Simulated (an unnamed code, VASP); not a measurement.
## Two plane-wave programs on InSb3

File INCAR:

```
SYSTEM = InSb3
PREC = Accurate
ENCUT = 520
EDIFF = 1E-7
ISMEAR = 0
SIGMA = 0.15
LREAL = .False.
LASPH = .True.
NELM = 80
ALGO = Normal
ISIF = 2
LWAVE = .False.
LCHARG = .True.
GGA = PE
LELF = .True.
LVHAR = .True.
NBANDS = 22
```

KPOINTS

```
Automatic mesh
0
Gamma
  10 10 10
  0 0 0
```

POSCAR

```
InSb3
1.0
    4.8979861223      0.0000000000      0.0000000000
    0.0000000000      4.8979861223      0.0000000000
    0.0000000000      0.0000000000      4.8979861223
In Sb
1 3
Direct
    0.0000000000      0.0000000000      0.0000000000
    0.5000000000      0.0000000000      0.5000000000
    0.0000000000      0.5000000000      0.5000000000
    0.5000000000      0.5000000000      0.0000000000
```

Input for the unnamed code:

```yaml
crystal:
  lattice:
    - [4.8979861223, 0.0, 0.0]
    - [0.0, 4.8979861223, 0.0]
    - [0.0, 0.0, 4.8979861223]
  atoms:
    - { symbol: In, position: [0.0, 0.0, 0.0] }
    - { symbol: Sb, position: [0.5, 0.0, 0.5] }
    - { symbol: Sb, position: [0.0, 0.5, 0.5] }
    - { symbol: Sb, position: [0.5, 0.5, 0.0] }
basis:
  ecutwfc: 420
kpoints:
  mp_grid: { grid: [10, 10, 10] }
hamiltonian:
  xc: pbe
  pseudopotentials: { kind: paw, paw: { folder: soft_1 } }
scf:
  occupations: { method: gaussian, width: 0.15 }
output:
  forces: true
  stress: true
  eigenvalues: true
  write_density: true
  write_potential: true
  elf: true
  volumetric_format: npy
```

Alike in both runs: task single point; functional PBE; k mesh 10 × 10 × 10; occupations gaussian, width 0.15 eV; no spin polarisation.

|  | VASP | unnamed code |
| --- | --- | --- |
| version | VASP 6.6.1 | unnamed code |
| potentials or method | VASP PAW PBE potentials, release 64 (In_d, Sb) | scalar-relativistic, plane waves, PAW |
| plane-wave cutoff (eV) | 520 | 420 |
| valence electrons in the cell | 28 | 58 |

The unnamed code gave:

- gap on the k mesh at the Fermi level (eV): none
- pressure (GPa): -2.3

**Question.** Which values does VASP return?

**Answer.** gap on the k mesh at the Fermi level (eV): none; pressure (GPa): -2.4.

A gap of «none» marks a metal or a gap that the smearing closes. With one functional, cell and mesh, what is left measures potentials, basis and numerics. VASP's potentials hold 28 valence electrons a cell and the unnamed code's 58, so a difference there can come from the potentials and not from the codes.

Spin-orbit coupling is off throughout.

Cost of the runs:

|  | unnamed code | VASP |
| --- | --- | --- |
| wall time | 16 s | not given |
| run on | 2 threads | 1 core |
| processor | Arm Neoverse N1 | Intel Xeon 6975P-C (Granite Rapids) |
| launch command | `dft run input.yaml --threads 2 --pin off --max-ram 4096MiB --backend cpu --events-out ev --progress --plain --runs-dir out` | `mpirun -np 1 vasp_std > vasp.out` |

Each run was timed once on a host shared with other jobs, which can slow it. A run may also have computed things that aren't shown. The unnamed code was a development build.
